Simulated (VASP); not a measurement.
CmSe2: single point with PBEsol+U

The system is CmSe2.

```xyz
3
Lattice="2.1048 1.2152 8.2479 -2.1048 1.2152 8.2479 0.0000 -2.4304 8.2479" Properties=species:S:1:pos:R:3 pbc="T T T"
Cm    0.0000    0.0000    0.0000
Se    0.0000    0.0000    6.7771
Se    0.0000    0.0000   17.9665
```

```json
{"Program": "VASP 6.6.1", "Task": "single point", "Functional": "PBEsol", "Potentials or basis": "VASP PAW PBE potentials, release 64 (Cm, Se)", "Cutoff": "520 eV", "k mesh": "6 × 6 × 6", "Occupations": "gaussian, width 0.05 eV", "Spin": "collinear spin", "Starting moments": "[7.31, 0.0, 0.0] μB", "Hubbard terms": "Cm f U = 3.0 eV"}
```

- Pressure: -0.1 GPa
- Band gap on the k mesh: zero (filled and empty bands overlap)
- Net moment: 6.00 μB per cell
- Site moments: Cm +6.74; Se -0.31 μB
- Valence electrons inside the program's atomic spheres: Cm 16.17; Se 3.84

Levels at points of the mesh, in eV from the Fermi level:
Spin up:
| k point | band 15 | band 16 | band 17 | band 18 | band 19 | band 20 | band 21 | band 22 |
| --- | --- | --- | --- | --- | --- | --- | --- | --- |
| (0.00, 0.00, 0.00) | -1.91 | -1.91 | 0.49 | 0.76 | 0.76 | 3.12 | 3.12 | 3.41 |
| (0.50, 0.00, 0.00) | -1.50 | -1.40 | -1.12 | -0.08 | 0.00 | 2.54 | 4.50 | 4.91 |
| (0.50, 0.50, 0.00) | -1.50 | -1.42 | -1.07 | -0.08 | 0.03 | 2.51 | 4.47 | 4.92 |
| (0.50, 0.50, 0.50) | -1.91 | -1.91 | 0.27 | 0.76 | 0.76 | 3.12 | 3.12 | 3.42 |
Spin down:
```tsv
k point	band 9	band 10	band 11	band 12	band 13	band 14	band 15	band 16
(0.00, 0.00, 0.00)	-1.87	-0.72	-0.27	-0.27	3.30	3.52	3.52	3.72
(0.50, 0.00, 0.00)	-1.50	-1.29	-0.78	-0.68	3.18	3.24	3.29	3.33
(0.50, 0.50, 0.00)	-1.50	-1.24	-0.76	-0.69	3.13	3.23	3.29	3.33
(0.50, 0.50, 0.50)	-1.87	-0.88	-0.27	-0.27	3.27	3.52	3.52	3.72
```

Eigenvalues of the final occupation matrices:
| site | spin | trace | eigenvalues |
| --- | --- | --- | --- |
| site 1 f | 1 | 6.85 | 0.95 0.98 0.98 0.99 0.99 0.99 0.99 |
| site 1 f | 2 | 0.15 | 0.00 0.01 0.01 0.01 0.03 0.03 0.05 |

Run time: 40 min on 1 thread of Intel(R) Xeon(R) Platinum 8259CL CPU @ 2.50GHz (Skylake/Cascade Lake), with other jobs on the host, peak memory 0.9 GiB.

Caveat: the magnetic or orbital state may not be the lowest; the PAW data sets were made with another functional, which shifts forces and pressure a little; spin-orbit coupling is left out, which moves the levels of the heavy elements.
